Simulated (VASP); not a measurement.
# Si4Ru (R-3m) in VASP: a series of runs

Si4Ru is run at these levels: PBE; tasks: single point.

All numbers are computed with VASP 6.6.1; they aren't measurements. Logs are shortened: lines on timing, memory, paths and dates and some standing lists are left out, and cuts for length are marked.

**1. The cell of the first run**

The structure is trigonal, space group R-3m (No. 166). Conventional cell: a = 7.591 Å, b = 7.591 Å, c = 9.351 Å, α = 90.00°, β = 90.00°, γ = 120.00°. Within 3.0 Å of Si (site symmetry -3m) lie 2 Ru at 2.25 Å and 12 Si at 2.95 Å. Within 3.2 Å of Si (site symmetry 2) lie 8 Si at 2.45 to 3.12 Å and 2 Ru at 2.60 Å. Within 3.2 Å of Si (site symmetry -3m) lie 2 Ru at 2.43 Å and 6 Si at 2.57 Å. Within 3.0 Å of Ru (site symmetry 3m) lie 8 Si at 2.25 to 2.60 Å.

The cell was generated, and may not be a known phase.

**2. Single point, PBE**

Contents of INCAR:

```
PREC = Accurate ; ENCUT = 500
EDIFF = 1E-6 ; ISMEAR = 0
SIGMA = 0.2 ; LREAL = F
LASPH = T ; NELM = 120
ALGO = Normal ; ISIF = 2
LWAVE = F ; LCHARG = T
GGA = PE ; LELF = T
LVHAR = T ; NBANDS = 41
GGA_COMPAT = F
```

Contents of KPOINTS:

```
Automatic mesh
0
Gamma
  3 3 3
```

Contents of POSCAR:

```
Si4Ru
1.0
    3.7953247139      2.1912317452      3.1168483146
   -3.7953247139      2.1912317452      3.1168483146
    0.0000000000     -4.3824634905      3.1168483146
Si Ru
8 2
Direct
    0.0000000000      0.0000000000      0.0000000000
    0.8387726379      0.1612273621      0.5000000000
    0.5000000000      0.8387726379      0.1612273621
    0.1612273621      0.5000000000      0.8387726379
    0.1612273621      0.8387726379      0.5000000000
    0.5000000000      0.1612273621      0.8387726379
    0.8387726379      0.5000000000      0.1612273621
    0.5000000000      0.5000000000      0.5000000000
    0.7594199799      0.7594199799      0.7594199799
    0.2405800201      0.2405800201      0.2405800201
```

Potentials or basis: VASP PAW PBE potentials, release 64 (Si, Ru_pv).

The run is started by

```bash
$ cat potpaw_PBE.64/Si/POTCAR potpaw_PBE.64/Ru_pv/POTCAR > POTCAR
$ mpirun -np 1 vasp_std > vasp.out
```

OUTCAR:

```text
PREC = Accurate
   ENCUT = 500
   EDIFF = 1E-6
   ISMEAR = 0
   LREAL = F
   LASPH = T
   NELM = 120
   ISIF = 2
   GGA = PE

 ion  position               nearest neighbor table
   1  0.000  0.000  0.000-   9 2.25  10 2.25   4 2.95   6 2.95   7 2.95   3 2.95   4 2.95   3 2.95
                             7 2.95   6 2.95   2 2.95   5 2.95   2 2.95   5 2.95
   2  0.839  0.161  0.500-   5 2.45   8 2.57   7 2.57   6 2.57   9 2.60  10 2.60   1 2.95   1 2.95
                             4 3.12   3 3.12
   3  0.500  0.839  0.161-   6 2.45   7 2.57   5 2.57   8 2.57  10 2.60   9 2.60   1 2.95   1 2.95
                             4 3.12   2 3.12
   4  0.161  0.500  0.839-   7 2.45   6 2.57   5 2.57   8 2.57   9 2.60  10 2.60   1 2.95   1 2.95
                             3 3.12   2 3.12
   5  0.161  0.839  0.500-   2 2.45   8 2.57   4 2.57   3 2.57   9 2.60  10 2.60   1 2.95   1 2.95
                             6 3.12   7 3.12
   6  0.500  0.161  0.839-   3 2.45   4 2.57   2 2.57   8 2.57   9 2.60  10 2.60   1 2.95   1 2.95
                             7 3.12   5 3.12
   7  0.839  0.500  0.161-   4 2.45   3 2.57   2 2.57   8 2.57  10 2.60   9 2.60   1 2.95   1 2.95
                             6 3.12   5 3.12
   8  0.500  0.500  0.500-   9 2.43  10 2.43   2 2.57   5 2.57   6 2.57   7 2.57   4 2.57   3 2.57

   9  0.759  0.759  0.759-   1 2.25   8 2.43   5 2.60   2 2.60   6 2.60   4 2.60   7 2.60   3 2.60

  10  0.241  0.241  0.241-   1 2.25   8 2.43   5 2.60   2 2.60   7 2.60   3 2.60   4 2.60   6 2.60

  LATTYP: Found a trigonal (rhomboedric) cell.
 ALAT       =     5.3777997045
 COS(alpha) =     0.0038640205

  Lattice vectors:

 A1 = (   3.7953247139,   2.1912317452,   3.1168483146)
 A2 = (  -3.7953247139,   2.1912317452,   3.1168483146)
 A3 = (   0.0000000000,  -4.3824634905,   3.1168483146)

Analysis of symmetry for initial positions (statically):
=====================================================================
 Subroutine PRICEL returns:
 Original cell was already a primitive cell.

 Routine SETGRP: Setting up the symmetry group for a
 trigonal (rhombohedral) supercell.

 Subroutine GETGRP returns: Found 12 space group operations
 (whereof 12 operations were pure point group operations)
 out of a pool of 12 trial point group operations.

The static configuration has the point symmetry D_3d.

Analysis of symmetry for dynamics (positions and initial velocities):
=====================================================================
 Subroutine PRICEL returns:
 Original cell was already a primitive cell.

 Routine SETGRP: Setting up the symmetry group for a
[... 113 lines left out ...]
   PSTRESS=    0.0 pullay stress
   NELECT =      60.0000    total number of electrons
   NUPDOWN=      -1.0000    fix difference up-down
   EMIN   =  10.00;   EMAX   =-10.00  energy-range for DOS
   EFERMI =   0.00;   METHOD = LEGACY
   ISMEAR =     0;   SIGMA  =   0.20  broadening in eV -4-tet -1-fermi 0-gaus
   EFERMI_NEDOS =   21; number of points for ismear=-14 and -15
   IALGO  =     38    algorithm
   IMIX   =      4    mixing-type and parameters
     AMIX     =   0.40;   BMIX     =  1.00
     AMIX_MAG =   1.60;   BMIX_MAG =  1.00
  volume/ion in A,a.u.               =      15.55       104.95
  Fermi-wavevector in a.u.,A,eV,Ry     =   1.191765  2.252109 19.324398  1.420303
  Thomas-Fermi vector in A             =   2.327819
   LORBIT       =      0    0 simple, 1 ext, 2 COOP (PROOUT), +10 PAW based schemes
   GGA     = PE    functional components
   LHFCALC =     F    Hartree Fock is set to
   AEXX    =    0.0000 exact exchange contribution
   IVDW    =     0    specifies the selected vdW correction
   LEPSILON=     F    determine dielectric tensor
   LRPA    =     F    only Hartree local field effects (RPA)
 non-spin polarized calculation
 Gauss-broadening in eV      SIGMA  =   0.20
  energy-cutoff  :      500.00
  volume of cell :      155.53
 maximum number of plane-waves:      3958
   NGX = 19   NGY = 19   NGZ = 19

 number of electron      60.0000010 magnetization

 Free energy of the ion-electron system (eV)
  ---------------------------------------------------
  ext. energy  EPLUGINS =         0.00000000
  ---------------------------------------------------
  free energy    TOTEN  =       -58.38362240 eV

  energy without entropy =      -58.23897865  energy(sigma->0) =      -58.31130052

 E-fermi :   9.3799     XC(G=0): -11.2490

 val. band max:        9.3756006009   @ k =   0.3333   0.3333   0.0000
 cond. band min:       9.3893142977   @ k =   0.3333  -0.0000   0.0000
 fundamental gap:      0.0137136968
 Fermi energy:         9.3798573450

 k-point     1 :       0.0000    0.0000    0.0000
  band No.  band energies     occupation
      1     -33.3423      2.00000
      2     -33.3382      2.00000
      3     -33.2216      2.00000
      4     -33.2216      2.00000
      5     -33.2202      2.00000
      6     -33.2202      2.00000
[... 253 lines left out ...]
     40      13.3140      0.00000
     41      13.5578      0.00000

------------------------ aborting loop because EDIFF is reached ----------------------------------------

  FORCE on cell =-STRESS in cart. coord.  units (eV):
  Direction    XX          YY          ZZ          XY          YZ          ZX
  --------------------------------------------------------------------------------------
  -------------------------------------------------------------------------------------
  Total        0.1353734      0.1353734      0.0484150      0.0000000     -0.0000000      0.0000000
  in kB        1.3945682      1.3945682      0.4987544      0.0000000     -0.0000000      0.0000000
  external PRESSURE =       1.0959636 kB  Pullay stress =       0.0000000 kB

 VOLUME and BASIS-vectors are now :
 -----------------------------------------------------------------------------
  energy-cutoff  :      500.00
  volume of cell :      155.53
      direct lattice vectors                 reciprocal lattice vectors
     3.795324714  2.191231745  3.116848315     0.131741033  0.076060721  0.106945639
    -3.795324714  2.191231745  3.116848315    -0.131741033  0.076060721  0.106945639
     0.000000000 -4.382463491  3.116848315     0.000000000 -0.152121442  0.106945639

 POSITION                                       TOTAL-FORCE (eV/Angst)
 -----------------------------------------------------------------------------------
      0.00000      0.00000      0.00000        -0.000000      0.000000      0.000000
      2.57150     -0.00000      4.67527        -0.005025     -0.000000      0.000000
     -1.28575      2.22699      4.67527         0.002512     -0.004351      0.000000
     -1.28575     -2.22699      4.67527         0.002512      0.004351      0.000000
     -2.57150     -0.00000      4.67527         0.005025      0.000000     -0.000000
      1.28575     -2.22699      4.67527        -0.002512      0.004351      0.000000
      1.28575      2.22699      4.67527        -0.002512     -0.004351      0.000000
      0.00000     -0.00000      4.67527        -0.000000      0.000000      0.000000
      0.00000     -0.00000      7.10099        -0.000000     -0.000000      0.004660
      0.00000     -0.00000      2.24955        -0.000000      0.000000     -0.004660
 -----------------------------------------------------------------------------------
    total drift:                               -0.000000     -0.000000      0.000000

  FREE ENERGIE OF THE ION-ELECTRON SYSTEM (eV)
  ---------------------------------------------------
  free  energy   TOTEN  =       -58.3836224004 eV

  energy  without entropy=      -58.2389786469  energy(sigma->0) =      -58.31130052
```

Wall time 61 s (1 thread of Intel Xeon (Emerald Rapids), shared host); peak memory 0.23 GiB.

What came out:

```yaml
Free_energy: -58.3836 eV
Pressure: 0.1 GPa
Largest_force: 0.005 eV/Å
Band_gap_on_the_k_mesh: zero (bands 30 and 31 overlap by 0.92 eV)
```

Forces in eV/Å, atoms in the order of the input:
```
Si   0.000  0.000  0.000
Si  -0.005  0.000  0.000
Si   0.003 -0.004  0.000
Si   0.003  0.004  0.000
Si   0.005  0.000  0.000
Si  -0.003  0.004  0.000
Si  -0.003 -0.004  0.000
Si   0.000  0.000  0.000
Ru   0.000  0.000  0.005
Ru   0.000  0.000 -0.005
```

Levels at points of the mesh, in eV from the Fermi level:
| k point | band 28 | band 29 | band 30 | band 31 | band 32 | band 33 |
| --- | --- | --- | --- | --- | --- | --- |
| (0.00, 0.00, 0.00) | -0.66 | -0.49 | -0.49 | -0.48 | -0.48 | 1.39 |

Caveat: the k points lie up to 0.39 Å⁻¹ apart, too coarse for converged energies and pressures of a metal.

**3. Single point, PBE**

Contents of INCAR:

```
ALGO = Normal
EDIFF = 1E-6
ENCUT = 500
GGA = PE
GGA_COMPAT = False
ISIF = 2
ISMEAR = 0
LASPH = True
LCHARG = False
LREAL = False
LWAVE = False
NBANDS = 23
NELM = 120
PREC = Accurate
SIGMA = 0.2
```

Contents of KPOINTS:

```
k-points
0
Gamma
  6 6 6
```

Contents of POSCAR:

```
Si4Ru
1.0
    1.4960591627      0.8637501616      9.1953097306
   -1.4960591627      0.8637501616      9.1953097306
    0.0000000000     -1.7275003194      9.1953097309
Si Ru
4 1
Direct
    0.6030354035      0.6030354035      0.6030354035
    0.2001899961      0.2001899961      0.2001899961
    0.7998100039      0.7998100039      0.7998100039
    0.3969645965      0.3969645965      0.3969645965
    0.0000000000      0.0000000000      0.0000000000
```

Potentials or basis: VASP PAW PBE potentials, release 64 (Si, Ru_pv).

The run is started by

```bash
$ cat potpaw_PBE.64/Si/POTCAR potpaw_PBE.64/Ru_pv/POTCAR > POTCAR
$ mpirun -np 1 vasp_std > vasp.out
```

It took 6.2 min on 1 thread of Intel Xeon 8481C, shared host; peak memory 0.67 GiB.

The run converged. Its results:

```yaml
Free_energy: -30.6105 eV
Pressure: 0.2 GPa
Largest_force: 0.014 eV/Å
Band_gap_on_the_k_mesh: zero (bands 15 and 16 overlap by 5.65 eV)
```

Forces on the atoms (eV/Å):
```
Si   0.000  0.000 -0.014
Si   0.000  0.000  0.000
Si   0.000  0.000  0.000
Si   0.000  0.000  0.014
Ru   0.000  0.000  0.000
```

Stress tensor (GPa, compression positive):
```
0.17 0.00 0.00
0.00 0.17 0.00
0.00 0.00 0.35
```

Levels at points of the mesh, in eV from the Fermi level:
| k point | band 13 | band 14 | band 15 | band 16 | band 17 | band 18 |
| --- | --- | --- | --- | --- | --- | --- |
| (0.00, 0.00, 0.00) | -1.31 | 1.54 | 4.66 | 4.66 | 5.05 | 5.11 |
| (0.50, 0.00, 0.00) | -1.72 | -0.94 | -0.33 | 0.47 | 0.81 | 1.84 |
| (0.50, 0.50, 0.00) | -2.52 | -1.60 | 0.47 | 0.55 | 1.60 | 2.03 |
| (0.50, 0.50, 0.50) | -1.31 | 0.60 | 4.60 | 4.60 | 5.40 | 5.40 |

Caveat: the k points lie up to 0.41 Å⁻¹ apart, too coarse for converged energies and pressures of a metal.

The gap in the log of VASP goes by the Fermi energy; the results here count the filled bands.